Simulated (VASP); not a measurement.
A run of VASP 6.6.1 is set up as follows.

Contents of INCAR:

```
PREC = Accurate
ENCUT = 700
EDIFF = 1E-6
ISMEAR = 0
SIGMA = 0.1
LREAL = F
LASPH = T
NELM = 200
ALGO = Normal
ISIF = 2
LWAVE = F
LCHARG = F
ISPIN = 2
MAGMOM = 2.11 2.11 -0.22 -0.22 -0.22 -0.22
LORBIT = 11
LMAXMIX = 4
LDAU = T
LDAUTYPE = 2
LDAUL = 2 -1
LDAUU = 3.7 0
LDAUJ = 0 0
LDAUPRINT = 1
GGA = PE
NBANDS = 39
GGA_COMPAT = F
```

Contents of KPOINTS:

```
Automatic mesh
0
Gamma
  6 6 6
```

The input POSCAR:

```
CrO2
1.0
    4.4782990872      0.0000000000      0.0000000000
    0.0000000000      4.4783474524      0.0000000000
    0.0000000000      0.0000000000      2.9710169011
Cr O
2 4
Direct
    0.0000000000      0.0000000000      0.5000000000
    0.5000000000      0.5000000000      0.0000000000
    0.3033576436      0.3033674411      0.5000000000
    0.6966423564      0.6966325589      0.5000000000
    0.1966423564      0.8033674411      0.0000000000
    0.8033576436      0.1966325589      0.0000000000
```

Potentials or basis: VASP PAW PBE potentials, release 64 (Cr_sv, O).

The run is started by

```bash
$ cat potpaw_PBE.64/Cr_sv/POTCAR potpaw_PBE.64/O/POTCAR > POTCAR
$ mpirun -np 1 vasp_std > vasp.out
```

Q: What does it give for the site moments?

A: Cr +2.21; O -0.18 μB.

Q: What does it give for the net moment?

A: 4.00 μB per cell.

Q: Estimate the largest force.

A: 0.221 eV/Å.

Stress tensor (GPa, compression positive):
```
-2.59  0.00  0.00
 0.00 -2.59  0.00
 0.00  0.00 -2.17
```

The state reached can hang on the start; a lower one may exist.

Time and hardware: the PBE+U single point behind this (6 atoms in its input) needed 7.9 min (wall time) on one MPI rank of AMD EPYC 9R45 (Zen 5). The host was shared, so the time is rough.
